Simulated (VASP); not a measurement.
# TiO2 (I4_1/amd) in VASP: single point with PBE

Aim: the single point of TiO2 with PBE.

Program: VASP 6.6.1. These are calculated values, not measurements. Logs are shortened: lines on timing, memory, paths and dates and some standing lists are left out, and cuts for length are marked.

**1. The cell of the first run**

Symmetry: I4_1/amd, No. 141, tetragonal system. The conventional cell has a = 3.784 Å, b = 3.784 Å, c = 9.515 Å, α = 90.00°, β = 90.00°, γ = 90.00°. Within 2.6 Å of Ti (site symmetry -4m2) lie 6 O at 1.93 to 1.99 Å. Within 2.6 Å of O (site symmetry 2mm) lie 3 Ti at 1.93 to 1.99 Å and 2 O at 2.47 Å.

**2. Single point, PBE**

INCAR

```
ALGO     = Normal         # electronic algorithm
EDIFF    = 1E-6           # SCF threshold, eV
ENCUT    = 600            # plane-wave cutoff, eV
GGA      = PE             # functional
GGA_COMPAT= False        
ISIF     = 2              # what is computed and relaxed
ISMEAR   = 0              # smearing method
LASPH    = True           # aspherical terms in the spheres
LCHARG   = False          # write CHGCAR
LREAL    = False          # projectors in reciprocal space
LWAVE    = False          # write WAVECAR
NBANDS   = 33             # bands
NELM     = 120            # most SCF steps
PREC     = Accurate       # precision mode
SIGMA    = 0.01           # smearing width, eV
```

KPOINTS

```
k-points
0
Gamma
  7 7 7
```

POSCAR

```
TiO2
1.0
   -1.8921000000      1.8921000000      4.7573000000
    1.8921000000     -1.8921000000      4.7573000000
    1.8921000000      1.8921000000     -4.7573000000
Ti O
2 4
Direct
    0.0000000000      0.0000000000      0.0000000000
    0.7500000000      0.2500000000      0.5000000000
    0.2088043220      0.2088043220      0.0000000000
    0.9588043220      0.4588043220      0.5000000000
    0.5411956780      0.0411956780      0.5000000000
    0.7911956780      0.7911956780      0.0000000000
```

Potentials or basis: VASP PAW PBE potentials, release 64 (Ti_sv, O).

Command:

```
cat potpaw_PBE.64/Ti_sv/POTCAR potpaw_PBE.64/O/POTCAR > POTCAR
mpirun -np 1 vasp_std > vasp.out
```

OUTCAR:

```text
EDIFF = 1E-6
   ENCUT = 600
   GGA = PE
   ISIF = 2
   ISMEAR = 0
   LASPH = True
   LREAL = False
   NELM = 120
   PREC = Accurate

 ion  position               nearest neighbor table
   1  0.000  0.000  0.000-   5 1.93   4 1.93   5 1.93   4 1.93   3 1.99   6 1.99
   2  0.750  0.250  0.500-   6 1.93   3 1.93   6 1.93   3 1.93   4 1.99   5 1.99
   3  0.209  0.209  0.000-   2 1.93   2 1.93   1 1.99
   4  0.959  0.459  0.500-   1 1.93   1 1.93   2 1.99
   5  0.541  0.041  0.500-   1 1.93   1 1.93   2 1.99
   6  0.791  0.791  0.000-   2 1.93   2 1.93   1 1.99

  LATTYP: Found a body centered tetragonal cell.
 ALAT       =     3.7842000000
 C/A-ratio  =     2.5142962846

  Lattice vectors:

 A1 = (  -1.8921000000,   1.8921000000,   4.7573000000)
 A2 = (   1.8921000000,  -1.8921000000,   4.7573000000)
 A3 = (   1.8921000000,   1.8921000000,  -4.7573000000)

Analysis of symmetry for initial positions (statically):
=====================================================================
 Subroutine PRICEL returns:
 Original cell was already a primitive cell.

 Routine SETGRP: Setting up the symmetry group for a
 body centered tetragonal supercell.

 Subroutine GETGRP returns: Found 16 space group operations
 (whereof  8 operations were pure point group operations)
 out of a pool of 16 trial point group operations.

The static configuration has the point symmetry D_2d.
 The point group associated with its full space group is D_4h.

Analysis of symmetry for dynamics (positions and initial velocities):
=====================================================================
 Subroutine PRICEL returns:
 Original cell was already a primitive cell.

 Routine SETGRP: Setting up the symmetry group for a
 body centered tetragonal supercell.

 Subroutine GETGRP returns: Found 16 space group operations
 (whereof  8 operations were pure point group operations)
 out of a pool of 16 trial point group operations.

The dynamic configuration has the point symmetry D_2d.
 The point group associated with its full space group is D_4h.

 Subroutine INISYM returns: Found 16 space group operations
 (whereof  8 operations are pure point group operations),
 and found     1 'primitive' translations

----------------------------------------------------------------------------------------

                                     Primitive cell

  volume of cell :      68.1253

  direct lattice vectors                    reciprocal lattice vectors
    -1.892100000  1.892100000  4.757300000     0.000000000  0.264256646  0.105101633
     1.892100000 -1.892100000  4.757300000     0.264256646  0.000000000  0.105101633
     1.892100000  1.892100000 -4.757300000     0.264256646  0.264256646  0.000000000

  length of vectors
     5.458203744  5.458203744  5.458203744     0.284390450  0.284390450  0.373715333

  position of ions in fractional coordinates (direct lattice)
     0.000000000  0.000000000  0.000000000
     0.750000000  0.250000000  0.500000000
     0.208804322  0.208804322  0.000000000
     0.958804322  0.458804322  0.500000000
     0.541195678  0.041195678  0.500000000
     0.791195678  0.791195678  0.000000000

  ion indices of the primitive-cell ions
   primitive index   ion index
                 1           1
                 2           2
                 3           3
                 4           4
                 5           5
                 6           6

----------------------------------------------------------------------------------------

 KPOINTS: k-points

Automatic generation of k-mesh.
 Grid dimensions read from file:
 generate k-points for:    7    7    7

 Generating k-lattice:

  Cartesian coordinates                     Fractional coordinates (reciprocal lattice)
     0.000000000  0.037750949  0.015014519     0.142857143  0.000000000  0.000000000
     0.037750949  0.000000000  0.015014519     0.000000000  0.142857143  0.000000000
     0.037750949  0.037750949  0.000000000     0.000000000  0.000000000  0.142857143

  Length of vectors
     0.040627207  0.040627207  0.053387905

  Shift w.r.t. Gamma in fractional coordinates (k-lattice)
     0.000000000  0.000000000  0.000000000

 Subroutine IBZKPT returns following result:
 ===========================================

 Found     40 irreducible k-points:

 Following reciprocal coordinates:
            Coordinates               Weight
  0.000000  0.000000  0.000000      1.000000
  0.142857  0.000000  0.000000      8.000000
  0.285714  0.000000  0.000000      8.000000
  0.428571 -0.000000  0.000000      8.000000
  0.142857  0.142857  0.000000      8.000000
  0.285714  0.142857  0.000000     16.000000
[... 16 lines left out ...]
 -0.142857  0.285714  0.142857      8.000000
 -0.428571  0.428571  0.142857      8.000000
 [... further k-points ...]
   k-points           NKPTS =     40   k-points in BZ     NKDIM =     40   number of bands    NBANDS=     33
   number of dos      NEDOS =    301   number of ions     NIONS =      6
   total plane-waves  NPLWV = 110592
   dimension x,y,z NGX =    48 NGY =   48 NGZ =   48
   dimension x,y,z NGXF=    96 NGYF=   96 NGZF=   96
   ions per type =               2   4
   NGX,Y,Z   is equivalent  to a cutoff of  14.62, 14.62, 14.62 a.u.
   NGXF,Y,Z  is equivalent  to a cutoff of  29.24, 29.24, 29.24 a.u.
 SYSTEM =  unknown system
   PREC   = accura    normal or accurate (medium, high low for compatibility)
   ISTART =      0    job   : 0-new  1-cont  2-samecut
   ICHARG =      2    charge: 1-file 2-atom 10-const
   ISPIN  =      1    spin polarized calculation?
   LNONCOLLINEAR =      F non collinear calculations
   LSORBIT =      F    spin-orbit coupling
   LASPH  =      T    aspherical Exc in radial PAW
   ENCUT  =  600.0 eV  44.10 Ry    6.64 a.u.  10.90 10.90 10.90*2*pi/ulx,y,z
   NELM   =    120;   NELMIN=  2; NELMDL= -5     # of ELM steps
   EDIFF  = 0.1E-05   stopping-criterion for ELM
   LREAL  =      F    real-space projection
   EDIFFG = 0.1E-04   stopping-criterion for IOM
   NSW    =      0    number of steps for IOM
   IBRION =     -1    ionic relax: 0-MD 1-quasi-New 2-CG
   NFREE  =      0    steps in history (QN), initial steepest desc. (CG)
   ISIF   =      2    stress and relaxation
   ISYM   =      2    0-nonsym 1-usesym 2-fastsym
   POTIM  = 0.5000    time-step for ionic-motion
   TEBEG  =    0.0;   TEEND  =   0.0 temperature during run
   PSTRESS=    0.0 pullay stress
   NELECT =      48.0000    total number of electrons
   NUPDOWN=      -1.0000    fix difference up-down
   EMIN   =  10.00;   EMAX   =-10.00  energy-range for DOS
   EFERMI =   0.00;   METHOD = LEGACY
   ISMEAR =     0;   SIGMA  =   0.01  broadening in eV -4-tet -1-fermi 0-gaus
   EFERMI_NEDOS =   21; number of points for ismear=-14 and -15
   IALGO  =     38    algorithm
   IMIX   =      4    mixing-type and parameters
     AMIX     =   0.40;   BMIX     =  1.00
     AMIX_MAG =   1.60;   BMIX_MAG =  1.00
  volume/ion in A,a.u.               =      11.35        76.62
  Fermi-wavevector in a.u.,A,eV,Ry     =   1.456752  2.752862 28.873289  2.122127
  Thomas-Fermi vector in A             =   2.573634
   LORBIT       =      0    0 simple, 1 ext, 2 COOP (PROOUT), +10 PAW based schemes
   GGA     = PE    functional components
   LHFCALC =     F    Hartree Fock is set to
   AEXX    =    0.0000 exact exchange contribution
   IVDW    =     0    specifies the selected vdW correction
   LEPSILON=     F    determine dielectric tensor
   LRPA    =     F    only Hartree local field effects (RPA)
 non-spin polarized calculation
 Gauss-broadening in eV      SIGMA  =   0.01
  energy-cutoff  :      600.00
  volume of cell :       68.13
 maximum number of plane-waves:      2299
 NGX is ok and might be reduce to    48

 number of electron      47.9999997 magnetization

 Free energy of the ion-electron system (eV)
  ---------------------------------------------------
  ext. energy  EPLUGINS =         0.00000000
  ---------------------------------------------------
  free energy    TOTEN  =       -53.83669243 eV

  energy without entropy =      -53.83669243  energy(sigma->0) =      -53.83669243

 E-fermi :   3.6177     XC(G=0): -10.7403

 val. band max:        3.4247176204   @ k =  -0.4286   0.4286   0.0000
 cond. band min:       5.4976836481   @ k =   0.0000   0.0000   0.0000
 fundamental gap:      2.0729660276
 Fermi energy:         3.6177403706

 k-point     1 :       0.0000    0.0000    0.0000
  band No.  band energies     occupation
      1     -53.0026      2.00000
      2     -52.9423      2.00000
      3     -29.4652      2.00000
      4     -29.2281      2.00000
      5     -29.2281      2.00000
      6     -29.1566      2.00000
[... 25 lines left out ...]
     32       8.6891      0.00000
     33       8.6937      0.00000

 k-point     2 :       0.1429    0.0000    0.0000
  band No.  band energies     occupation
      1     -53.0000      2.00000
      2     -52.9441      2.00000
      3     -29.4598      2.00000
      4     -29.2534      2.00000
      5     -29.2299      2.00000
      6     -29.1667      2.00000
[... 25 lines left out ...]
     32       8.8856      0.00000
     33       9.2092      0.00000

 k-point     3 :       0.2857    0.0000    0.0000
  band No.  band energies     occupation
      1     -52.9933      2.00000
      2     -52.9489      2.00000
      3     -29.4483      2.00000
      4     -29.3076      2.00000
      5     -29.2336      2.00000
      6     -29.1848      2.00000
[... 25 lines left out ...]
     32       9.2598      0.00000
     33       9.7197      0.00000

 k-point     4 :       0.4286   -0.0000    0.0000
  band No.  band energies     occupation
      1     -52.9865      2.00000
      2     -52.9542      2.00000
      3     -29.4385      2.00000
      4     -29.3520      2.00000
      5     -29.2362      2.00000
      6     -29.1922      2.00000
[... 673 lines left out ...]
     32       9.9178      0.00000
     33      10.1640      0.00000

 k-point    23 :      -0.1429    0.2857    0.1429
  band No.  band energies     occupation
      1     -52.9885      2.00000
      2     -52.9522      2.00000
      3     -29.4523      2.00000
      4     -29.3375      2.00000
      5     -29.2343      2.00000
      6     -29.2045      2.00000
[... 25 lines left out ...]
     32       9.3865      0.00000
     33      10.0560      0.00000

 k-point    24 :      -0.4286    0.4286    0.1429
  band No.  band energies     occupation
      1     -52.9750      2.00000
      2     -52.9629      2.00000
      3     -29.4264      2.00000
      4     -29.3838      2.00000
      5     -29.2672      2.00000
      6     -29.2500      2.00000
[... 25 lines left out ...]
     32       9.7991      0.00000
     33      10.8018      0.00000

 [... further k-points ...]

------------------------ aborting loop because EDIFF is reached ----------------------------------------

  FORCE on cell =-STRESS in cart. coord.  units (eV):
  Direction    XX          YY          ZZ          XY          YZ          ZX
  --------------------------------------------------------------------------------------
  -------------------------------------------------------------------------------------
  Total        2.2272431      2.2272431      2.2900473      0.0000000     -0.0000000      0.0000000
  in kB       52.3804842     52.3804842     53.8575172      0.0000000     -0.0000000      0.0000000
  external PRESSURE =      52.8728286 kB  Pullay stress =       0.0000000 kB

 VOLUME and BASIS-vectors are now :
 -----------------------------------------------------------------------------
  energy-cutoff  :      600.00
  volume of cell :       68.13
      direct lattice vectors                 reciprocal lattice vectors
    -1.892100000  1.892100000  4.757300000     0.000000000  0.264256646  0.105101633
     1.892100000 -1.892100000  4.757300000     0.264256646  0.000000000  0.105101633
     1.892100000  1.892100000 -4.757300000     0.264256646  0.264256646  0.000000000

 POSITION                                       TOTAL-FORCE (eV/Angst)
 -----------------------------------------------------------------------------------
      0.00000      0.00000      0.00000         0.000000      0.000000      0.000000
      0.00000      1.89210      2.37865         0.000000      0.000000     -0.000000
      0.00000      0.00000      1.98669         0.000000     -0.000000      0.018878
     -0.00000      1.89210      4.36534        -0.000000      0.000000      0.018878
      0.00000      1.89210      0.39196        -0.000000      0.000000     -0.018878
      0.00000      0.00000      7.52791         0.000000     -0.000000     -0.018878
 -----------------------------------------------------------------------------------
    total drift:                               -0.000000     -0.000000     -0.000000

  FREE ENERGIE OF THE ION-ELECTRON SYSTEM (eV)
  ---------------------------------------------------
  free  energy   TOTEN  =       -53.8366924342 eV

  energy  without entropy=      -53.8366924342  energy(sigma->0) =      -53.83669243
```

Run time: 5.2 min. Hardware: 1 thread of Intel Xeon 8481C, shared host; peak memory 0.36 GiB.

What came out:

| Item | Value |
| --- | --- |
| Free energy | -53.8367 eV |
| Pressure | 5.3 GPa |
| Largest force | 0.019 eV/Å |
| Band gap on the k mesh | 2.07 eV (least direct gap 2.44 eV) |

Forces on the atoms (eV/Å):
```
Ti   0.000  0.000  0.000
Ti   0.000  0.000  0.000
O    0.000  0.000  0.019
O    0.000  0.000  0.019
O    0.000  0.000 -0.019
O    0.000  0.000 -0.019
```

Levels at points of the mesh, in eV from the valence-band top:
| k point | band 22 | band 23 | band 24 | band 25 | band 26 | band 27 |
| --- | --- | --- | --- | --- | --- | --- |
| (0.00, 0.00, 0.00) | -0.79 | -0.50 | -0.50 | 2.07 | 2.81 | 3.92 |

Caveat: the cell stands under pressure.
